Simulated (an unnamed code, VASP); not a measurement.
# Two plane-wave programs on Si

```
Si
1.0
     8.20514    0.00000    8.20514
     8.20514    8.20514    0.00000
     0.00000    8.20514    8.20514
Si
54
Direct
  0.25000 0.25000 0.25000
  0.25000 0.58333 0.25000
  0.25000 0.91667 0.25000
  0.58333 0.25000 0.25000
  0.58333 0.58333 0.25000
  0.58333 0.91667 0.25000
  0.91667 0.25000 0.25000
  0.91667 0.58333 0.25000
  0.91667 0.91667 0.25000
  0.25000 0.25000 0.58333
  0.25000 0.58333 0.58333
  0.25000 0.91667 0.58333
  0.58333 0.25000 0.58333
  0.58333 0.58333 0.58333
  0.58333 0.91667 0.58333
  0.91667 0.25000 0.58333
  0.91667 0.58333 0.58333
  0.91667 0.91667 0.58333
  0.25000 0.25000 0.91667
  0.25000 0.58333 0.91667
  0.25000 0.91667 0.91667
  0.58333 0.25000 0.91667
  0.58333 0.58333 0.91667
  0.58333 0.91667 0.91667
  0.91667 0.25000 0.91667
  0.91667 0.58333 0.91667
  0.91667 0.91667 0.91667
  0.16667 0.16667 0.16667
  0.16667 0.50000 0.16667
  0.16667 0.83333 0.16667
  0.50000 0.16667 0.16667
  0.50000 0.50000 0.16667
  0.50000 0.83333 0.16667
  0.83333 0.16667 0.16667
  0.83333 0.50000 0.16667
  0.83333 0.83333 0.16667
  0.16667 0.16667 0.50000
  0.16667 0.50000 0.50000
  0.16667 0.83333 0.50000
  0.50000 0.16667 0.50000
  0.50000 0.50000 0.50000
  0.50000 0.83333 0.50000
  0.83333 0.16667 0.50000
  0.83333 0.50000 0.50000
  0.83333 0.83333 0.50000
  0.16667 0.16667 0.83333
  0.16667 0.50000 0.83333
  0.16667 0.83333 0.83333
  0.50000 0.16667 0.83333
  0.50000 0.50000 0.83333
  0.50000 0.83333 0.83333
  0.83333 0.16667 0.83333
  0.83333 0.50000 0.83333
  0.83333 0.83333 0.83333
```

Alike in both runs: task single point; functional PBE; k mesh 2 × 2 × 2; occupations gaussian, width 0.01 eV; no spin polarisation.

|  | VASP | unnamed code |
| --- | --- | --- |
| version | VASP 6.6.1 | unnamed code |
| potentials or method | VASP PAW PBE potentials, release 64 (Si) | scalar-relativistic, plane waves, PAW |
| plane-wave cutoff (eV) | 520 | 420 |
| valence electrons in the cell | 216 | 216 |

```csv
,VASP,unnamed code,unnamed code less VASP
gap on the k mesh at the Fermi level (eV),0.75,0.75,-0.002
least direct gap on the mesh (eV),0.76,0.75,-0.003
pressure (GPa),0.0,0.1,+0.06
```

With one functional, cell and mesh, what is left measures potentials, basis and numerics.

Time and hardware:

- unnamed code: 2.5 s of wall time on 8 threads of an Intel Xeon 6975P-C (Granite Rapids), started by `dft run input.yaml --threads 8 --pin off --max-ram 20480MiB --backend cpu --events-out ev --progress --plain --runs-dir out`.

Each time is that of a single run on a shared host, so it is rough. A run may also have computed things that aren't shown. The unnamed code was a development build. These times show the scale of the cost.
